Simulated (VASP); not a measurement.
# Si47HC48 (a cell with a defect) in VASP: single point with PBEsol

Aim: the single point of Si47HC48 (a cell with a defect) with PBEsol.

Program: VASP 6.6.1. These are calculated values, not measurements. Logs are shortened: lines on timing, memory, paths and dates and some standing lists are left out, and cuts for length are marked.

## (1) The cell of the first run

The cell holds a defect, 96 atoms: a = 9.234 Å, b = 10.663 Å, c = 10.076 Å, α = 90.00°, β = 90.00°, γ = 90.00°.

## (2) Single point, PBEsol

Input file INCAR:

```
SYSTEM = Si47HC48
ALGO = Normal
EDIFF = 1E-6
ENCUT = 520
GGA = PS
ISIF = 2
ISMEAR = -1
ISYM = 0
LASPH = .True.
LCHARG = .False.
LREAL = Auto
LWAVE = .False.
NBANDS = 244
NELECT = 380.0
NELM = 100
PREC = Accurate
SIGMA = 0.05
```

Input file KPOINTS:

```
Automatic mesh
0
Gamma
  1 1 1
  0.25 0.25 0.25
```

Input file POSCAR:

```
Si47HC48
1.0
    9.2342040000      0.0000000000      0.0000000000
    0.0000000000     10.6627400000      0.0000000000
    0.0000000000      0.0000000000     10.0759470000
Si C H
47 48 1
Direct
    0.9996960000      0.9972480000      0.5006330000
    0.3336770000      0.9974970000      0.4998970000
    0.1690770000      0.2470440000      0.5018650000
    0.9996010000      0.5026840000      0.5025400000
    0.6669690000      0.9983150000      0.5004000000
    0.4983730000      0.2475040000      0.5016030000
    0.1638200000      0.7467380000      0.5018600000
    0.8332280000      0.2482500000      0.5003270000
    0.6651640000      0.5017860000      0.5022580000
    0.5018780000      0.7474950000      0.5015610000
    0.8328150000      0.7496690000      0.4998210000
    0.0004330000      0.1652180000      0.2487380000
    0.3336130000      0.1648960000      0.2486960000
    0.1649640000      0.4146140000      0.2469750000
    0.9996030000      0.6653510000      0.2486410000
    0.6669650000      0.1654080000      0.2492000000
    0.5016190000      0.4146170000      0.2478270000
    0.3332730000      0.6659380000      0.2475060000
    0.1670190000      0.9148540000      0.2487690000
    0.8332420000      0.4151570000      0.2482810000
    0.6669550000      0.6653480000      0.2485760000
    0.5001800000      0.9149840000      0.2491950000
    0.8335280000      0.9155220000      0.2491460000
    0.1666340000      0.0814930000      0.7498300000
    0.9998140000      0.3319280000      0.7496210000
    0.4998840000      0.0814890000      0.7499670000
    0.3333700000      0.3313440000      0.7510830000
    0.1662300000      0.5820860000      0.7510860000
    0.9993860000      0.8320310000      0.7500180000
    0.8332160000      0.0819790000      0.7499170000
    0.6667360000      0.3318400000      0.7497510000
    0.5001730000      0.5822730000      0.7512600000
    0.3330630000      0.8319240000      0.7496740000
    0.8330400000      0.5826600000      0.7501550000
    0.6666650000      0.8321660000      0.7500080000
    0.0000540000      0.9985120000      0.9993130000
    0.3334760000      0.9983010000      0.9992880000
    0.1668010000      0.2480900000      0.9987020000
    0.9995430000      0.4988070000      0.9985370000
    0.6668040000      0.9986780000      0.9995250000
    0.5001840000      0.2481760000      0.9989200000
    0.3332590000      0.4983210000      0.9986490000
    0.1663670000      0.7485130000      0.9986960000
    0.8334850000      0.2485310000      0.9991970000
    0.6670420000      0.4987350000      0.9988410000
    0.5002910000      0.7486820000      0.9989450000
    0.8332940000      0.7487830000      0.9994290000
    0.0002290000      0.9984800000      0.1867740000
    0.3335330000      0.9981790000      0.1867340000
    0.1670930000      0.2476080000      0.1855920000
    0.9991040000      0.4992660000      0.1852800000
    0.6667990000      0.9986150000      0.1870190000
    0.5001200000      0.2476420000      0.1859010000
    0.3333540000      0.4979960000      0.1879690000
    0.1656360000      0.7486090000      0.1856950000
    0.8335850000      0.2485320000      0.1867960000
    0.6674850000      0.4991580000      0.1857430000
    0.5008010000      0.7486510000      0.1859940000
    0.8333550000      0.7489510000      0.1867600000
    0.9998280000      0.9985390000      0.6871000000
    0.3332350000      0.9982990000      0.6868450000
    0.1669110000      0.2484610000      0.6877000000
    0.9997620000      0.4990560000      0.6879120000
    0.6666530000      0.9986040000      0.6870230000
    0.4998480000      0.2483250000      0.6877780000
    0.3334380000      0.4985610000      0.6946040000
    0.1661010000      0.7483540000      0.6877910000
    0.8333240000      0.2485910000      0.6869190000
    0.6666860000      0.4989440000      0.6879700000
    0.5000340000      0.7483980000      0.6877800000
    0.8329680000      0.7489050000      0.6867460000
    0.0008430000      0.1646480000      0.4370140000
    0.3336930000      0.1642680000      0.4369720000
    0.1480590000      0.4071410000      0.4302660000
    0.9985480000      0.6663480000      0.4368680000
    0.6673980000      0.1652660000      0.4372970000
    0.5185180000      0.4067880000      0.4305300000
    0.3326090000      0.6818610000      0.4303740000
    0.1673000000      0.9146390000      0.4368560000
    0.8339680000      0.4147230000      0.4366200000
    0.6672310000      0.6660100000      0.4368340000
    0.5005760000      0.9153380000      0.4373070000
    0.8334030000      0.9158640000      0.4371900000
    0.1667810000      0.0814020000      0.9372990000
    0.0001490000      0.3319260000      0.9372550000
    0.5000530000      0.0814890000      0.9374730000
    0.3335110000      0.3313190000      0.9384090000
    0.1664240000      0.5819060000      0.9382090000
    0.9997590000      0.8319570000      0.9374130000
    0.8334460000      0.0818990000      0.9375910000
    0.6667770000      0.3319110000      0.9374390000
    0.5003380000      0.5819960000      0.9386500000
    0.3332920000      0.8316290000      0.9373460000
    0.8332510000      0.5823640000      0.9371490000
    0.6668360000      0.8321140000      0.9375530000
    0.3340860000      0.4982200000      0.5850070000
```

Potentials or basis: VASP PAW PBE potentials, release 64 (Si, C, H).

Started as:

```console
$ cat potpaw_PBE.64/Si/POTCAR potpaw_PBE.64/C/POTCAR potpaw_PBE.64/H/POTCAR > POTCAR
$ mpirun -np 1 vasp_std > vasp.out
```

OUTCAR:

```text
SYSTEM = Si47HC48
   EDIFF = 1E-6
   ENCUT = 520
   GGA = PS
   ISIF = 2
   ISMEAR = -1
   ISYM = 0
   LASPH = .True.
   LREAL = Auto
   NELECT = 380.0
   NELM = 100
   PREC = Accurate

 ion  position               nearest neighbor table
   1  1.000  0.997  0.501-  83 1.88  60 1.88  79 1.89  72 1.90  11 3.06  29 3.07   7 3.07   5 3.07
                            24 3.08  30 3.08   2 3.08   8 3.09  23 3.09   3 3.09  19 3.10  12 3.11
   2  0.334  0.997  0.500-  82 1.88  79 1.88  61 1.88  73 1.89   3 3.06   6 3.07  33 3.07   5 3.08
                            26 3.08   1 3.08  10 3.09  22 3.09  24 3.09  19 3.09  13 3.10   7 3.10
   3  0.169  0.247  0.502-  74 1.86  62 1.87  73 1.88  72 1.90   6 3.04  24 3.06   2 3.06  27 3.07
                            25 3.08   1 3.09  13 3.10   8 3.10  12 3.11  14 3.13   4 3.14
   4  1.000  0.503  0.503-  74 1.86  75 1.87  63 1.87  80 1.91   7 3.01  11 3.05  34 3.05  28 3.06
                            25 3.08   9 3.09  15 3.09   8 3.12  20 3.13  14 3.14   3 3.14
   5  0.667  0.998  0.500-  64 1.88  83 1.88  82 1.88  76 1.89  11 3.06   1 3.07   8 3.08  35 3.08
                             2 3.08  30 3.08  10 3.08   6 3.08  26 3.08  23 3.09  22 3.09  16 3.10
   6  0.498  0.248  0.502-  77 1.85  65 1.88  73 1.88  76 1.90   3 3.04  26 3.07   2 3.07  27 3.07
                            31 3.08   5 3.08   8 3.09  13 3.10  16 3.11  17 3.12   9 3.12
   7  0.164  0.747  0.502-  78 1.85  75 1.87  67 1.87  79 1.91   4 3.01  11 3.06  29 3.06  28 3.06
                             1 3.07  33 3.08  15 3.09   2 3.10  19 3.12  10 3.12  18 3.12
   8  0.833  0.248  0.500-  76 1.88  68 1.88  80 1.89  72 1.90   5 3.08  30 3.08  25 3.08  31 3.08
                             1 3.09  16 3.09   6 3.09  12 3.10  20 3.10   3 3.10   9 3.12   4 3.12
   9  0.665  0.502  0.502-  77 1.84  81 1.87  69 1.87  80 1.93  10 3.02  32 3.06  11 3.06  34 3.06
[... 110 lines left out ...]
  81  0.667  0.666  0.437-   9 1.87  10 1.87  11 1.88  21 1.90
  82  0.501  0.915  0.437-   2 1.88   5 1.88  22 1.90  10 1.90
  83  0.833  0.916  0.437-   1 1.88  11 1.88   5 1.88  23 1.89
  84  0.167  0.081  0.937-  38 1.88  36 1.88  37 1.88  24 1.89
[... 9 lines left out ...]
  94  0.833  0.582  0.937-  39 1.88  45 1.88  47 1.88  34 1.88
  95  0.667  0.832  0.938-  46 1.88  47 1.88  40 1.88  35 1.89
  96  0.334  0.498  0.585-  66 1.10

IMPORTANT INFORMATION: All symmetrisations will be switched off!
NOSYMM: (Re-)initialisation of all symmetry stuff for point group C_1.

----------------------------------------------------------------------------------------

                                     Primitive cell

  volume of cell :     992.0971

  direct lattice vectors                    reciprocal lattice vectors
     9.234204000  0.000000000  0.000000000     0.108293037  0.000000000  0.000000000
     0.000000000 10.662740000  0.000000000     0.000000000  0.093784524  0.000000000
     0.000000000  0.000000000 10.075947000     0.000000000  0.000000000  0.099246254

  length of vectors
     9.234204000 10.662740000 10.075947000     0.108293037  0.093784524  0.099246254

  position of ions in fractional coordinates (direct lattice)
     0.999696000  0.997248000  0.500633000
     0.333677000  0.997497000  0.499897000
     0.169077000  0.247044000  0.501865000
     0.999601000  0.502684000  0.502540000
     0.666969000  0.998315000  0.500400000
     0.498373000  0.247504000  0.501603000
[... 88 lines left out ...]
     0.666836000  0.832114000  0.937553000
     0.334086000  0.498220000  0.585007000

  ion indices of the primitive-cell ions
   primitive index   ion index
                 1           1
                 2           2
                 3           3
                 4           4
                 5           5
                 6           6
[... 88 lines left out ...]
                95          95
                96          96

[... 39 lines left out ...]
   NGXF,Y,Z  is equivalent  to a cutoff of  25.20, 24.95, 26.40 a.u.
 SYSTEM =  Si47HC48
   PREC   = accura    normal or accurate (medium, high low for compatibility)
   ISTART =      0    job   : 0-new  1-cont  2-samecut
   ICHARG =      2    charge: 1-file 2-atom 10-const
   ISPIN  =      1    spin polarized calculation?
   LNONCOLLINEAR =      F non collinear calculations
   LSORBIT =      F    spin-orbit coupling
   LASPH  =      T    aspherical Exc in radial PAW
   ENCUT  =  520.0 eV  38.22 Ry    6.18 a.u.  17.17 19.83 18.73*2*pi/ulx,y,z
   NELM   =    100;   NELMIN=  2; NELMDL= -5     # of ELM steps
   EDIFF  = 0.1E-05   stopping-criterion for ELM
   LREAL  =      T    real-space projection
   EDIFFG = 0.1E-04   stopping-criterion for IOM
   NSW    =      0    number of steps for IOM
   IBRION =     -1    ionic relax: 0-MD 1-quasi-New 2-CG
   NFREE  =      0    steps in history (QN), initial steepest desc. (CG)
   ISIF   =      2    stress and relaxation
   ISYM   =      0    0-nonsym 1-usesym 2-fastsym
   POTIM  = 0.5000    time-step for ionic-motion
   TEBEG  =    0.0;   TEEND  =   0.0 temperature during run
   PSTRESS=    0.0 pullay stress
   NELECT =     380.0000    total number of electrons
   NUPDOWN=      -1.0000    fix difference up-down
   EMIN   =  10.00;   EMAX   =-10.00  energy-range for DOS
   EFERMI =   0.00;   METHOD = LEGACY
   ISMEAR =    -1;   SIGMA  =   0.05  broadening in eV -4-tet -1-fermi 0-gaus
   EFERMI_NEDOS =   21; number of points for ismear=-14 and -15
   IALGO  =     38    algorithm
   IMIX   =      4    mixing-type and parameters
     AMIX     =   0.40;   BMIX     =  1.00
     AMIX_MAG =   1.60;   BMIX_MAG =  1.00
  volume/ion in A,a.u.               =      10.33        69.74
  Fermi-wavevector in a.u.,A,eV,Ry     =   1.188916  2.246726 19.232137  1.413522
  Thomas-Fermi vector in A             =   2.325035
   LORBIT       =      0    0 simple, 1 ext, 2 COOP (PROOUT), +10 PAW based schemes
   GGA     = PS    functional components
   LHFCALC =     F    Hartree Fock is set to
   AEXX    =    0.0000 exact exchange contribution
   IVDW    =     0    specifies the selected vdW correction
   LEPSILON=     F    determine dielectric tensor
   LRPA    =     F    only Hartree local field effects (RPA)
 non-spin polarized calculation
  energy-cutoff  :      520.00
  volume of cell :      992.10
 maximum number of plane-waves:     26706
 NGX is ok and might be reduce to    70

 number of electron     380.0000013 magnetization

 Free energy of the ion-electron system (eV)
  ---------------------------------------------------
  ext. energy  EPLUGINS =         0.00000000
  ---------------------------------------------------
  free energy    TOTEN  =      -763.59293015 eV

  energy without entropy =     -763.57528726  energy(sigma->0) =     -763.58410870

 E-fermi :   7.9071     XC(G=0): -11.4373

 val. band max:        7.6993181768   @ k =  -0.2500   0.2500  -0.2500
 cond. band min:       8.1052906196   @ k =   0.2500  -0.2500  -0.2500
 fundamental gap:      0.4059724429
 Fermi energy:         7.9071220754

 k-point     1 :       0.2500    0.2500    0.2500
  band No.  band energies     occupation
      1      -7.3101      2.00000
      2      -6.7890      2.00000
      3      -6.7147      2.00000
      4      -6.5785      2.00000
      5      -6.1945      2.00000
      6      -6.0846      2.00000
[... 809 lines left out ...]
    201      11.5817      0.00000
    202      11.6697      0.00000
 [bands above 202 left out]

------------------------ aborting loop because EDIFF is reached ----------------------------------------

  FORCE on cell =-STRESS in cart. coord.  units (eV):
  Direction    XX          YY          ZZ          XY          YZ          ZX
  --------------------------------------------------------------------------------------
  -------------------------------------------------------------------------------------
  Total       -8.5052061     -7.7079758      1.3071658      0.4928899     -0.0923421      0.2555050
  in kB      -13.7353985    -12.4479194      2.1109945      0.7959876     -0.1491269      0.4126253
  external PRESSURE =      -8.0241078 kB  Pullay stress =       0.0000000 kB

 VOLUME and BASIS-vectors are now :
 -----------------------------------------------------------------------------
  energy-cutoff  :      520.00
  volume of cell :      992.10
      direct lattice vectors                 reciprocal lattice vectors
     9.234204000  0.000000000  0.000000000     0.108293037  0.000000000  0.000000000
     0.000000000 10.662740000  0.000000000     0.000000000  0.093784524  0.000000000
     0.000000000  0.000000000 10.075947000     0.000000000  0.000000000  0.099246254

 POSITION                                       TOTAL-FORCE (eV/Angst)
 -----------------------------------------------------------------------------------
      9.23140     10.63340      5.04435         0.078106      0.081857     -0.040237
      3.08124     10.63605      5.03694        -0.025031     -0.017541      0.010754
      1.56129      2.63417      5.05677        -0.033481      0.082412     -0.049511
      9.23052      5.35999      5.06357         0.178323     -0.114819     -0.055173
      6.15893     10.64477      5.04200         0.070641     -0.052651      0.042835
      4.60208      2.63907      5.05413        -0.028186     -0.078646      0.047630
[... 88 lines left out ...]
      6.15770      8.87262      9.44673         0.006988      0.000711     -0.009735
      3.08502      5.31239      5.89450        -0.014937      0.008373     -0.042506
 -----------------------------------------------------------------------------------
    total drift:                                0.050849      0.016860      0.084803

  FREE ENERGIE OF THE ION-ELECTRON SYSTEM (eV)
  ---------------------------------------------------
  free  energy   TOTEN  =      -763.5929301529 eV

  energy  without entropy=     -763.5752872570  energy(sigma->0) =     -763.58410870
```

Wall time 31 min (1 thread of Intel Xeon 8259CL, shared host); peak memory 1.2 GiB.

Results:

```
Free energy   : -763.5929 eV
Largest force : 0.219 eV/Å
```

Forces in eV/Å, atoms in the order of the input:
```
Si   0.078  0.082 -0.040
Si  -0.025 -0.018  0.011
Si  -0.033  0.082 -0.050
Si   0.178 -0.115 -0.055
Si   0.071 -0.053  0.043
Si  -0.028 -0.079  0.048
Si   0.050  0.044 -0.005
Si   0.189 -0.003 -0.010
Si   0.168  0.096  0.033
Si   0.001 -0.056  0.023
Si  -0.010 -0.008  0.014
Si  -0.004  0.005  0.043
Si  -0.012 -0.009 -0.002
Si   0.015 -0.002  0.065
Si   0.013  0.006 -0.017
Si  -0.014 -0.006 -0.041
Si  -0.022 -0.013 -0.070
Si  -0.020  0.013  0.000
Si  -0.011  0.004  0.015
Si   0.050  0.002  0.010
Si  -0.016  0.009  0.022
Si  -0.017  0.005 -0.029
Si  -0.003  0.017  0.002
Si   0.008 -0.003  0.003
Si   0.015 -0.016 -0.019
Si   0.001 -0.009 -0.004
Si   0.015 -0.014  0.007
Si   0.009  0.007 -0.013
Si   0.013  0.010  0.007
Si   0.007 -0.006 -0.008
Si   0.000 -0.001 -0.002
Si   0.030 -0.006  0.019
Si   0.015 -0.008 -0.001
Si   0.023 -0.007 -0.011
Si   0.000  0.007  0.010
Si   0.002 -0.005  0.001
Si  -0.014 -0.009 -0.001
Si  -0.005 -0.013 -0.008
Si   0.017 -0.005 -0.008
Si  -0.002 -0.012 -0.004
Si   0.004 -0.022  0.001
Si   0.023 -0.002  0.005
Si  -0.010  0.016  0.011
Si  -0.002 -0.001 -0.005
Si  -0.005 -0.003 -0.002
Si  -0.001  0.004  0.004
Si  -0.003  0.016 -0.005
C    0.000 -0.002  0.002
C    0.010 -0.002  0.014
C   -0.005  0.006  0.008
C   -0.014 -0.011  0.036
C    0.005  0.003  0.006
C   -0.002  0.020  0.009
C    0.005  0.012  0.001
C    0.015 -0.023 -0.003
C    0.001  0.001  0.002
C   -0.008  0.002 -0.011
C    0.017  0.005 -0.014
C   -0.013 -0.012  0.001
C    0.001 -0.015 -0.010
C    0.006  0.005 -0.011
C   -0.002 -0.009  0.025
C   -0.024  0.014  0.022
C   -0.001  0.006 -0.006
C   -0.008  0.020 -0.018
C   -0.022 -0.016  0.021
C   -0.013 -0.001  0.003
C   -0.004  0.008  0.002
C   -0.031  0.000 -0.014
C    0.002  0.022 -0.015
C    0.008  0.004  0.001
C   -0.118  0.004  0.031
C    0.023  0.003 -0.005
C   -0.072 -0.002  0.033
C   -0.030 -0.003 -0.016
C   -0.114 -0.049 -0.032
C   -0.058  0.017 -0.028
C    0.080 -0.018  0.012
C   -0.058  0.026  0.044
C   -0.136  0.005 -0.001
C   -0.001 -0.007  0.003
C   -0.058 -0.015 -0.031
C   -0.042  0.011 -0.004
C    0.011  0.015  0.007
C   -0.003  0.004  0.011
C    0.004  0.013 -0.007
C   -0.015  0.016 -0.018
C   -0.006 -0.006  0.022
C   -0.011 -0.007  0.002
C   -0.019  0.016  0.001
C    0.004  0.011  0.002
C   -0.011 -0.004 -0.036
C   -0.009  0.000  0.008
C   -0.014  0.002  0.015
C    0.007  0.001 -0.010
H   -0.015  0.008 -0.043
```

Levels at points of the mesh, in eV from the Fermi level:
| k point | band 186 | band 187 | band 188 | band 189 | band 190 | band 191 | band 192 | band 193 | band 194 | band 195 |
| --- | --- | --- | --- | --- | --- | --- | --- | --- | --- | --- |
| (0.25, 0.25, 0.25) | -0.66 | -0.59 | -0.47 | -0.33 | -0.21 | 0.21 | 0.45 | 2.64 | 2.84 | 2.90 |

Caveat: the cell carries a net charge on a neutralising background, which shifts energy and pressure; the cell is charged against a uniform background, so pressure and absolute levels hang on convention; the PAW data sets were made with another functional, which shifts forces and pressure a little.
